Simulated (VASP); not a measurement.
Input of a VASP 6.6.1 run:

File INCAR:

```
SYSTEM = TePt
ALGO     = Normal         ! electronic algorithm
EDIFF    = 1E-6           ! SCF threshold, eV
ENCUT    = 500            ! plane-wave cutoff, eV
GGA      = PS             ! functional
GGA_COMPAT= .False.      
ISIF     = 2              ! what is computed and relaxed
ISMEAR   = 1              ! smearing method
LASPH    = .True.         ! aspherical terms in the spheres
LCHARG   = .False.        ! write CHGCAR
LREAL    = .False.        ! projectors in reciprocal space
LWAVE    = .False.        ! write WAVECAR
NBANDS   = 15             ! bands
NELM     = 120            ! most SCF steps
PREC     = Accurate       ! precision mode
SIGMA    = 0.1            ! smearing width, eV
```

Contents of KPOINTS:

```
k-points
0
Gamma
  9 9 9
  0 0 0
```

File POSCAR:

```
TePt
1.0
    0.0000000000      2.8730281600      2.8730281600
    2.8730281600      0.0000000000      2.8730281600
    2.8730281600      2.8730281600      0.0000000000
Te Pt
1 1
Direct
    0.7471350000      0.7463560000      0.7382700000
   -0.0094170000     -0.0028070000      0.0070460000
```

Potentials or basis: VASP PAW PBE potentials, release 64 (Te, Pt).

Run with:

```console
$ cat potpaw_PBE.64/Te/POTCAR potpaw_PBE.64/Pt/POTCAR > POTCAR
$ mpirun -np 1 vasp_std > vasp.out
```

Q: What does it give for the pressure?

A: 13.3 GPa.

Q: Predict the band gap on the k mesh.

A: Zero (bands 8 and 9 overlap by 4.57 eV).

Stress tensor (GPa, compression positive):
```
13.22  1.30 -2.48
 1.30 13.28 -3.86
-2.48 -3.86 13.32
```

Caveat: the cell stands under pressure; the PAW data sets were made with another functional, which shifts forces and pressure a little; spin-orbit coupling is left out, which moves the levels of the heavy elements.

The PBEsol single point behind this (2 atoms in its input) took 6.5 min of wall time on one MPI rank of Intel Xeon 8259CL. The host was shared with other jobs.
